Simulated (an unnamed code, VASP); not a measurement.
PtSe2: VASP beside the unnamed code

The input INCAR:

```
SYSTEM = PtSe2
  PREC = Accurate
  ENCUT = 500
  EDIFF = 1E-6
  ISMEAR = 0
  SIGMA = 0.15
  LREAL = .FALSE.
  LASPH = .TRUE.
  NELM = 120
  ALGO = Normal
  ISIF = 2
  LWAVE = .FALSE.
  LCHARG = .FALSE.
  GGA = PE
  IVDW = 12
  NBANDS = 31
  GGA_COMPAT = .FALSE.
```

KPOINTS

```
regular mesh
0
G
  10 8 6
  0 0 0
```

POSCAR

```
PtSe2
1.0
   -3.7715031148      0.0000000000      0.0000000000
    0.0000000000      0.0000000000     -4.8219239346
    0.0000000000     -6.5324350157      0.0000000000
Pt Se
2 4
Direct
    0.0210371831      0.0000000000      0.0000000000
    0.5210371831      0.0000000000      0.5000000000
    0.4740156651      0.7344788903      0.1666666667
   -0.0259843349      0.7344788903      0.6666666667
   -0.0259843349      0.2655211097      0.3333333333
    0.4740156651      0.2655211097      0.8333333333
```

Input for the unnamed code:

```yaml
crystal:
  lattice:
    - [-3.7715031148, 0.0, 0.0]
    - [0.0, 0.0, -4.8219239346]
    - [0.0, -6.5324350157, 0.0]
  atoms:
    - { symbol: Pt, position: [0.0210371831, 0.0, 0.0] }
    - { symbol: Pt, position: [0.5210371831, 0.0, 0.5] }
    - { symbol: Se, position: [0.4740156651, 0.7344788903, 0.1666666667] }
    - { symbol: Se, position: [-0.0259843349, 0.7344788903, 0.6666666667] }
    - { symbol: Se, position: [-0.0259843349, 0.2655211097, 0.3333333333] }
    - { symbol: Se, position: [0.4740156651, 0.2655211097, 0.8333333333] }
basis:
  ecutwfc: 420
kpoints:
  mp_grid: { grid: [10, 8, 6] }
hamiltonian:
  xc: pbe
  pseudopotentials: { kind: paw, paw: { folder: soft_1 } }
  dispersion: d3bj
scf:
  occupations: { method: gaussian, width: 0.15 }
output:
  forces: true
  stress: true
  eigenvalues: true
```

Change from the starting cell: mode 4 frozen in at +0.000 Å and mode 14 at -0.098 Å (largest displacements).

Alike in both runs: task single point; functional PBE; dispersion D3(BJ); k mesh 10 × 8 × 6; occupations gaussian, width 0.15 eV; no spin polarisation.

|  | VASP | unnamed code |
| --- | --- | --- |
| version | VASP 6.6.1 | unnamed code |
| potentials or method | VASP PAW PBE potentials, release 64 (Pt, Se) | scalar-relativistic, plane waves, PAW |
| plane-wave cutoff (eV) | 500 | 420 |
| valence electrons in the cell | 44 | 100 |

|  | VASP | unnamed code | unnamed code less VASP |
| --- | --- | --- | --- |
| gap on the k mesh at the Fermi level (eV) | none | none | - |
| pressure (GPa) | 2.0 | 2.0 | 0.00 |
| traceless stress, the component that is largest in VASP (GPa) | -1.48 | -1.46 | +0.015 |
| rms of the force components (eV/Å) | 1.068 | 1.062 | -0.0061 |

Atom by atom the forces differ by 0.007 eV/Å (rms over components). A gap of «none» marks a metal or a gap that the smearing closes. VASP's potentials hold 44 valence electrons a cell and the unnamed code's 100, so a difference there can come from the potentials and not from the codes.

Spin-orbit coupling is off throughout.

How long it took:

|  | VASP | unnamed code |
| --- | --- | --- |
| wall time | not given | 113 s |
| run on | 1 core | 2 threads |
| processor | virtual AMD Turin | Arm Neoverse N1 |
| launch command | `mpirun -np 1 vasp_std > vasp.out` | `dft run input.yaml --threads 2 --pin off --max-ram 4096MiB --backend cpu --events-out ev --progress --plain --runs-dir out` |

Each time is that of a single run on a shared host, so it is rough. A run may also have computed things that aren't shown. The unnamed code was a development build. These times show the scale of the cost.
